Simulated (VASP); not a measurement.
# Cr (P6_3/mmc) in VASP: a series of runs, part 2 of 2

VASP 6.6.1. The steps go on from the part before.

**4. Single point, LDA (16.60 Å³/atom)**

This run uses another cell than the first one, of 16.60 Å³/atom.

INCAR reads:

```
ALGO = Normal
EDIFF = 1E-7
ENCUT = 520
GGA = CA
ISIF = 2
ISMEAR = -1
LASPH = T
LCHARG = T
LELF = T
LREAL = F
LVHAR = T
LWAVE = F
NBANDS = 19
NELM = 80
PREC = Accurate
SIGMA = 0.03
```

KPOINTS reads:

```
k-points
0
Gamma
  12 12 7
```

POSCAR reads:

```
Cr
1.0
    2.8679429795      0.0000000000      0.0000000000
   -1.4339714897      2.4837114769      0.0000000000
    0.0000000000      0.0000000000      4.6601431612
Cr
2
Direct
    0.3333333333      0.6666666667      0.2500000000
    0.6666666667      0.3333333333      0.7500000000
```

Potentials or basis: VASP PAW LDA potentials, release 64 (Cr_pv).

Launch:

```sh
cat potpaw_LDA.64/Cr_pv/POTCAR > POTCAR
mpirun -np 1 vasp_std > vasp.out
```

OUTCAR:

```text
EDIFF = 1E-7
   ENCUT = 520
   GGA = CA
   ISIF = 2
   ISMEAR = -1
   LASPH = T
   LREAL = F
   NELM = 80
   PREC = Accurate

 ion  position               nearest neighbor table
   1  0.333  0.667  0.250-   2 2.86   2 2.86   2 2.86   2 2.86   2 2.86   2 2.86
   2  0.667  0.333  0.750-   1 2.86   1 2.86   1 2.86   1 2.86   1 2.86   1 2.86

  LATTYP: Found a hexagonal cell.
 ALAT       =     2.8679429795
 C/A-ratio  =     1.6249078850

  Lattice vectors:

 A1 = (   2.8679429795,   0.0000000000,   0.0000000000)
 A2 = (  -1.4339714897,   2.4837114769,   0.0000000000)
 A3 = (   0.0000000000,   0.0000000000,   4.6601431612)

Analysis of symmetry for initial positions (statically):
=====================================================================
 Subroutine PRICEL returns:
 Original cell was already a primitive cell.

 Routine SETGRP: Setting up the symmetry group for a
 hexagonal supercell.

 Subroutine GETGRP returns: Found 24 space group operations
 (whereof 12 operations were pure point group operations)
 out of a pool of 24 trial point group operations.

The static configuration has the point symmetry D_3d.
 The point group associated with its full space group is D_6h.

Analysis of symmetry for dynamics (positions and initial velocities):
=====================================================================
 Subroutine PRICEL returns:
 Original cell was already a primitive cell.

 Routine SETGRP: Setting up the symmetry group for a
 hexagonal supercell.

 Subroutine GETGRP returns: Found 24 space group operations
 (whereof 12 operations were pure point group operations)
 out of a pool of 24 trial point group operations.

The dynamic configuration has the point symmetry D_3d.
 The point group associated with its full space group is D_6h.

 Subroutine INISYM returns: Found 24 space group operations
 (whereof 12 operations are pure point group operations),
 and found     1 'primitive' translations

----------------------------------------------------------------------------------------

                                     Primitive cell

  volume of cell :      33.1949

  direct lattice vectors                    reciprocal lattice vectors
     2.867942979  0.000000000  0.000000000     0.348681967  0.201311628  0.000000000
    -1.433971490  2.483711477  0.000000000     0.000000000  0.402623255  0.000000000
     0.000000000  0.000000000  4.660143161     0.000000000  0.000000000  0.214585682

  length of vectors
     2.867942979  2.867942980  4.660143161     0.402623255  0.402623255  0.214585682

  position of ions in fractional coordinates (direct lattice)
     0.333333333  0.666666667  0.250000000
     0.666666667  0.333333333  0.750000000

  ion indices of the primitive-cell ions
   primitive index   ion index
                 1           1
                 2           2

----------------------------------------------------------------------------------------

 KPOINTS: k-points

Automatic generation of k-mesh.
 Grid dimensions read from file:
 generate k-points for:   12   12    7

 Generating k-lattice:

  Cartesian coordinates                     Fractional coordinates (reciprocal lattice)
     0.029056831  0.016775969  0.000000000     0.083333333  0.000000000  0.000000000
     0.000000000  0.033551938  0.000000000     0.000000000  0.083333333  0.000000000
     0.000000000  0.000000000  0.030655097     0.000000000  0.000000000  0.142857143

  Length of vectors
     0.033551938  0.033551938  0.030655097

  Shift w.r.t. Gamma in fractional coordinates (k-lattice)
     0.000000000  0.000000000  0.000000000

 Subroutine IBZKPT returns following result:
 ===========================================

 Found     76 irreducible k-points:

 Following reciprocal coordinates:
            Coordinates               Weight
  0.000000  0.000000  0.000000      1.000000
  0.083333  0.000000  0.000000      6.000000
  0.166667  0.000000  0.000000      6.000000
  0.250000  0.000000  0.000000      6.000000
  0.333333  0.000000  0.000000      6.000000
  0.416667  0.000000  0.000000      6.000000
[... 16 lines left out ...]
  0.250000  0.000000  0.142857     12.000000
  0.333333  0.000000  0.142857     12.000000
 [... further k-points ...]
   k-points           NKPTS =     76   k-points in BZ     NKDIM =     76   number of bands    NBANDS=     19
   number of dos      NEDOS =    301   number of ions     NIONS =      2
   total plane-waves  NPLWV =  20736
   dimension x,y,z NGX =    24 NGY =   24 NGZ =   36
   dimension x,y,z NGXF=    48 NGYF=   48 NGZF=   72
   ions per type =               2
   NGX,Y,Z   is equivalent  to a cutoff of  13.91, 13.91, 12.84 a.u.
   NGXF,Y,Z  is equivalent  to a cutoff of  27.82, 27.82, 25.69 a.u.
 SYSTEM =  unknown system
   PREC   = accura    normal or accurate (medium, high low for compatibility)
   ISTART =      0    job   : 0-new  1-cont  2-samecut
   ICHARG =      2    charge: 1-file 2-atom 10-const
   ISPIN  =      1    spin polarized calculation?
   LNONCOLLINEAR =      F non collinear calculations
   LSORBIT =      F    spin-orbit coupling
   LASPH  =      T    aspherical Exc in radial PAW
   ENCUT  =  520.0 eV  38.22 Ry    6.18 a.u.   5.33  5.33  8.66*2*pi/ulx,y,z
   NELM   =     80;   NELMIN=  2; NELMDL= -5     # of ELM steps
   EDIFF  = 0.1E-06   stopping-criterion for ELM
   LREAL  =      F    real-space projection
   EDIFFG = 0.1E-05   stopping-criterion for IOM
   NSW    =      0    number of steps for IOM
   IBRION =     -1    ionic relax: 0-MD 1-quasi-New 2-CG
   NFREE  =      0    steps in history (QN), initial steepest desc. (CG)
   ISIF   =      2    stress and relaxation
   ISYM   =      2    0-nonsym 1-usesym 2-fastsym
   POTIM  = 0.5000    time-step for ionic-motion
   TEBEG  =    0.0;   TEEND  =   0.0 temperature during run
   PSTRESS=    0.0 pullay stress
   NELECT =      24.0000    total number of electrons
   NUPDOWN=      -1.0000    fix difference up-down
   EMIN   =  10.00;   EMAX   =-10.00  energy-range for DOS
   EFERMI =   0.00;   METHOD = LEGACY
   ISMEAR =    -1;   SIGMA  =   0.03  broadening in eV -4-tet -1-fermi 0-gaus
   EFERMI_NEDOS =   21; number of points for ismear=-14 and -15
   IALGO  =     38    algorithm
   IMIX   =      4    mixing-type and parameters
     AMIX     =   0.40;   BMIX     =  1.00
     AMIX_MAG =   1.60;   BMIX_MAG =  1.00
  volume/ion in A,a.u.               =      16.60       112.01
  Fermi-wavevector in a.u.,A,eV,Ry     =   1.469338  2.776646 29.374341  2.158953
  Thomas-Fermi vector in A             =   2.584727
   LORBIT       =      0    0 simple, 1 ext, 2 COOP (PROOUT), +10 PAW based schemes
   GGA     = CA    functional components
   LHFCALC =     F    Hartree Fock is set to
   AEXX    =    0.0000 exact exchange contribution
   IVDW    =     0    specifies the selected vdW correction
   LEPSILON=     F    determine dielectric tensor
   LRPA    =     F    only Hartree local field effects (RPA)
 non-spin polarized calculation
  energy-cutoff  :      520.00
  volume of cell :       33.19
 maximum number of plane-waves:       917
 NGX is ok and might be reduce to    24
   NGX = 11   NGY = 11   NGZ = 17

 number of electron      24.0000002 magnetization

 Free energy of the ion-electron system (eV)
  ---------------------------------------------------
  ext. energy  EPLUGINS =         0.00000000
  ---------------------------------------------------
  free energy    TOTEN  =       -18.06418655 eV

  energy without entropy =      -18.04136815  energy(sigma->0) =      -18.05277735

 E-fermi :   6.2258     XC(G=0): -11.9872

 val. band max:        6.2187912025   @ k =   0.2500   0.0000   0.0000
 cond. band min:       6.2284442742   @ k =   0.0833   0.0833   0.1429
 fundamental gap:      0.0096530716
 Fermi energy:         6.2258042949

 k-point     1 :       0.0000    0.0000    0.0000
  band No.  band energies     occupation
      1     -36.4287      2.00000
      2     -36.2163      2.00000
      3     -36.2163      2.00000
      4     -36.1759      2.00000
      5     -36.1759      2.00000
      6     -36.1439      2.00000
[... 11 lines left out ...]
     18       7.6336      0.00000
     19      11.7429      0.00000

 k-point     2 :       0.0833    0.0000    0.0000
  band No.  band energies     occupation
      1     -36.4225      2.00000
      2     -36.2302      2.00000
      3     -36.2208      2.00000
      4     -36.1904      2.00000
      5     -36.1782      2.00000
      6     -36.1464      2.00000
[... 476 lines left out ...]
 k-point    24 :       0.3333    0.0000    0.1429
  band No.  band energies     occupation
      1     -36.3885      2.00000
      2     -36.3441      2.00000
      3     -36.3195      2.00000
      4     -36.2615      2.00000
      5     -36.2070      2.00000
      6     -36.1862      2.00000
[... 11 lines left out ...]
     18      10.7815      0.00000
     19      11.7658      0.00000

 [... further k-points ...]
[... 5 lines left out ...]
  --------------------------------------------------------------------------------------
  -------------------------------------------------------------------------------------
  Total       -9.9937062     -9.9937062     -8.8608174     -0.0000000      0.0000000      0.0000000
  in kB     -482.3544029   -482.3544029   -427.6745972     -0.0000000      0.0000000      0.0000000
  external PRESSURE =    -464.1278010 kB  Pullay stress =       0.0000000 kB

 VOLUME and BASIS-vectors are now :
 -----------------------------------------------------------------------------
  energy-cutoff  :      520.00
  volume of cell :       33.19
      direct lattice vectors                 reciprocal lattice vectors
     2.867942979  0.000000000  0.000000000     0.348681967  0.201311628  0.000000000
    -1.433971490  2.483711477  0.000000000     0.000000000  0.402623255  0.000000000
     0.000000000  0.000000000  4.660143161     0.000000000  0.000000000  0.214585682

 POSITION                                       TOTAL-FORCE (eV/Angst)
 -----------------------------------------------------------------------------------
     -0.00000      1.65581      1.16504         0.000000     -0.000000      0.000000
      1.43397      0.82790      3.49511        -0.000000      0.000000      0.000000
 -----------------------------------------------------------------------------------
    total drift:                               -0.000000      0.000000     -0.000000

  FREE ENERGIE OF THE ION-ELECTRON SYSTEM (eV)
  ---------------------------------------------------
  free  energy   TOTEN  =       -18.0641865528 eV

  energy  without entropy=      -18.0413681542  energy(sigma->0) =      -18.05277735
```

stdout:

```text
POSCAR found type information on POSCAR Cr
 POSCAR found :  1 types and       2 ions
 scaLAPACK will be used
 LDA part: xc-table for (Slater(with rela. corr.)+CA(PZ))
 , standard interpolation
 POSCAR, INCAR and KPOINTS ok, starting setup
 FFT: planning ... GRIDC
 FFT: planning ... GRID_SOFT
 FFT: planning ... GRID
 WAVECAR not read
 entering main loop
```

Wall time 16 s (1 thread of Intel Xeon 6975P-C (Granite Rapids), shared host); peak memory 0.15 GiB.

What came out:

- Free energy: -18.0642 eV
- Pressure: -46.4 GPa
- Band gap on the k mesh: zero (bands 12 and 13 overlap by 0.72 eV)

Caveat: the cell stands under tension; the run has no spin polarisation. Spin polarisation is off, so any magnetic state and its effect on volume and gap are missing.

**5. Single point, LDA, collinear spin, ferromagnetic start (10.13 Å³/atom)**

This run uses another cell than the first one, of 10.13 Å³/atom.

INCAR reads:

```
SYSTEM = Cr
PREC = Accurate
ENCUT = 520
EDIFF = 1E-6
ISMEAR = -1
SIGMA = 0.03
LREAL = .FALSE.
LASPH = .TRUE.
NELM = 150
ALGO = Normal
ISIF = 2
LWAVE = .FALSE.
LCHARG = .FALSE.
ISPIN = 2
MAGMOM = 3 3
LORBIT = 11
LMAXMIX = 4
GGA = CA
NBANDS = 23
```

KPOINTS reads:

```
Automatic mesh
0
G
  12 12 7
  0 0 0
```

POSCAR reads:

```
Cr
1.0
    2.4325064964      0.0000000000      0.0000000000
   -1.2162532482      2.1066124208      0.0000000000
    0.0000000000      0.0000000000      3.9525989865
Cr
2
Direct
    0.3333333333      0.6666666667      0.2500000000
    0.6666666667      0.3333333333      0.7500000000
```

Launch:

```sh
cat potpaw_LDA.64/Cr_pv/POTCAR > POTCAR
mpirun -np 1 vasp_std > vasp.out
```

It took 25 s on 1 thread of Intel Xeon 6975P-C (Granite Rapids), shared host; peak memory 0.16 GiB.

It converged, with:

```
Free energy                                           : -20.1486 eV
Pressure                                              : 31.3 GPa
Band gap on the k mesh                                : zero (filled and empty bands overlap)
Net moment                                            : 0.00 μB per cell
Valence electrons inside the program's atomic spheres : Cr 11.39
```

Stress tensor (GPa, compression positive):
```
27.79  0.00  0.00
 0.00 27.79  0.00
 0.00  0.00 38.20
```

Levels at points of the mesh, in eV from the Fermi level:
Spin up:
```tsv
k point	band 10	band 11	band 12	band 13	band 14	band 15
(0.00, 0.00, 0.00)	-0.58	-0.58	0.05	0.05	0.76	0.76
(0.50, 0.00, 0.00)	-0.82	-0.80	-0.52	0.16	3.08	3.25
```
Spin down:
| k point | band 10 | band 11 | band 12 | band 13 | band 14 | band 15 |
| --- | --- | --- | --- | --- | --- | --- |
| (0.00, 0.00, 0.00) | -0.58 | -0.58 | 0.05 | 0.05 | 0.76 | 0.76 |
| (0.50, 0.00, 0.00) | -0.82 | -0.80 | -0.52 | 0.16 | 3.08 | 3.25 |

Caveat: the cell stands under pressure; an empty level that is flat over the whole mesh can mark a ghost state of the potentials, or a narrow d or f band.

**6. Single point, LDA, collinear spin, ferromagnetic start (10.13 Å³/atom)**

This run uses another cell than the first one, of 10.13 Å³/atom.

INCAR reads:

```
ALGO = Normal
EDIFF = 1E-6
ENCUT = 520
ISIF = 2
ISMEAR = -1
ISPIN = 2
LASPH = T
LCHARG = F
LMAXMIX = 4
LORBIT = 11
LREAL = F
LWAVE = F
MAGMOM = 3 3
NBANDS = 23
NELM = 150
PREC = Accurate
SIGMA = 0.03
```

KPOINTS reads:

```
k-points
0
Gamma
  12 12 7
```

POSCAR is that of step 5.

Potentials or basis: VASP PAW LDA potentials, release 64 (Cr_pv).

Launch:

```sh
cat potpaw_LDA.64/Cr_pv/POTCAR > POTCAR
mpirun -np 1 vasp_std > vasp.out
```

OUTCAR:

```text
EDIFF = 1E-6
   ENCUT = 520
   ISIF = 2
   ISMEAR = -1
   ISPIN = 2
   LASPH = T
   LORBIT = 11
   LREAL = F
   NELM = 150
   PREC = Accurate

 ion  position               nearest neighbor table
   1  0.333  0.667  0.250-   2 2.42   2 2.42   2 2.42   2 2.42   2 2.42   2 2.42
   2  0.667  0.333  0.750-   1 2.42   1 2.42   1 2.42   1 2.42   1 2.42   1 2.42

  LATTYP: Found a hexagonal cell.
 ALAT       =     2.4325064964
 C/A-ratio  =     1.6249078851

  Lattice vectors:
[... 1467 lines left out ...]
  in kB      277.9143403    277.9143403    381.9905194      0.0000000      0.0000000      0.0000000
  external PRESSURE =     312.6064000 kB  Pullay stress =       0.0000000 kB

 VOLUME and BASIS-vectors are now :
 -----------------------------------------------------------------------------
  energy-cutoff  :      520.00
  volume of cell :       20.25
      direct lattice vectors                 reciprocal lattice vectors
     2.432506496  0.000000000  0.000000000     0.411098594  0.237347884  0.000000000
    -1.216253248  2.106612421  0.000000000     0.000000000  0.474695768  0.000000000
     0.000000000  0.000000000  3.952598986     0.000000000  0.000000000  0.252998091

 POSITION                                       TOTAL-FORCE (eV/Angst)
 -----------------------------------------------------------------------------------
     -0.00000      1.40441      0.98815        -0.000000      0.000000      0.000000
      1.21625      0.70220      2.96445         0.000000     -0.000000      0.000000
 -----------------------------------------------------------------------------------
    total drift:                               -0.000000      0.000000     -0.000000

  FREE ENERGIE OF THE ION-ELECTRON SYSTEM (eV)
  ---------------------------------------------------
  free  energy   TOTEN  =       -20.1486228932 eV

  energy  without entropy=      -20.1387542224  energy(sigma->0) =      -20.14368856

 total charge

# of ion       s       p       d       tot
------------------------------------------
    1        0.483   6.449   4.463  11.395
    2        0.483   6.449   4.463  11.395
--------------------------------------------------
tot          0.965  12.897   8.927  22.789

 magnetization (x)

# of ion       s       p       d       tot
------------------------------------------
    1        0.000  -0.000  -0.000  -0.000
    2        0.000  -0.000  -0.000  -0.000
--------------------------------------------------
tot          0.000  -0.000  -0.000  -0.000
```

OSZICAR:

```text
N       E                     dE             d eps       ncg     rms          rms(c)
DAV:   1     0.241308940410E+03    0.24131E+03   -0.13520E+04  7104   0.137E+03
DAV:   2    -0.127119109346E+02   -0.25402E+03   -0.24433E+03  7195   0.386E+02
DAV:   3    -0.207966877595E+02   -0.80848E+01   -0.80058E+01  8861   0.809E+01
DAV:   4    -0.208593413151E+02   -0.62654E-01   -0.62635E-01  7211   0.735E+00
DAV:   5    -0.208600576383E+02   -0.71632E-03   -0.71632E-03  7713   0.737E-01    0.225E+01
DAV:   6    -0.199614233803E+02    0.89863E+00   -0.63945E+00  7965   0.291E+01    0.479E+00
DAV:   7    -0.201276350367E+02   -0.16621E+00   -0.25645E-01  7755   0.516E+00    0.376E+00
DAV:   8    -0.201435490234E+02   -0.15914E-01   -0.11514E-02  7538   0.118E+00    0.117E+00
DAV:   9    -0.201465699746E+02   -0.30210E-02   -0.40846E-03  8130   0.688E-01    0.534E-01
DAV:  10    -0.201485247450E+02   -0.19548E-02   -0.29046E-03  7546   0.508E-01    0.799E-02
DAV:  11    -0.201486124497E+02   -0.87705E-04   -0.11127E-04  7461   0.968E-02    0.277E-02
DAV:  12    -0.201486194659E+02   -0.70162E-05   -0.31845E-06  7150   0.197E-02    0.119E-02
DAV:  13    -0.201486225240E+02   -0.30581E-05   -0.50171E-07  4378   0.697E-03    0.541E-03
DAV:  14    -0.201486228932E+02   -0.36920E-06   -0.14689E-07  3699   0.391E-03
   1 F= -.20148623E+02 E0= -.20143689E+02  d E =-.986867E-02  mag=    -0.0000
```

It took 27 s on 1 thread of Intel Xeon 6975P-C (Granite Rapids), shared host; peak memory 0.16 GiB.

What came out:

```yaml
Free_energy: -20.1486 eV
Pressure: 31.3 GPa
Band_gap_on_the_k_mesh: zero (filled and empty bands overlap)
Net_moment: 0.00 μB per cell
Valence_electrons_inside_the_program's_atomic_spheres: Cr 11.39
```

Levels at points of the mesh, in eV from the Fermi level:
Spin up:
```csv
k point,band 10,band 11,band 12,band 13,band 14,band 15
"(0.00, 0.00, 0.00)",-0.58,-0.58,0.05,0.05,0.76,0.76
"(0.50, 0.00, 0.00)",-0.82,-0.80,-0.52,0.16,3.08,3.25
```
Spin down:
```tsv
k point	band 9	band 10	band 11	band 12	band 13	band 14	band 15	band 16
(0.00, 0.00, 0.00)	-0.60	-0.58	-0.58	0.05	0.05	0.76	0.76	1.41
(0.50, 0.00, 0.00)	-3.91	-0.82	-0.80	-0.52	0.16	3.08	3.25	3.36
```

Caveat: the cell stands under pressure; an empty level that is flat over the whole mesh can mark a ghost state of the potentials, or a narrow d or f band.

**7. Overview**

```csv
cell,gap on the mesh (eV),pressure (GPa)
"a = 2.758, b = 2.758, c = 4.482 Å, angles 90.0, 90.0, 120.0°, 2 atoms",none,-42.5
"a = 2.802, b = 2.802, c = 4.552 Å, angles 90.0, 90.0, 120.0°, 2 atoms",none,-44.7
"a = 2.868, b = 2.868, c = 4.660 Å, angles 90.0, 90.0, 120.0°, 2 atoms",none,-46.4
```

Alike in all rows: task single point; level LDA; potentials or basis VASP PAW LDA potentials, release 64 (Cr_pv); no spin polarisation; k mesh 12 × 12 × 7; cutoff (eV) 520; smearing fermi-dirac 0.03 eV.

Caveats: the cell stands under tension; the run has no spin polarisation.

Absolute energies hang on the potentials; compare differences alone.
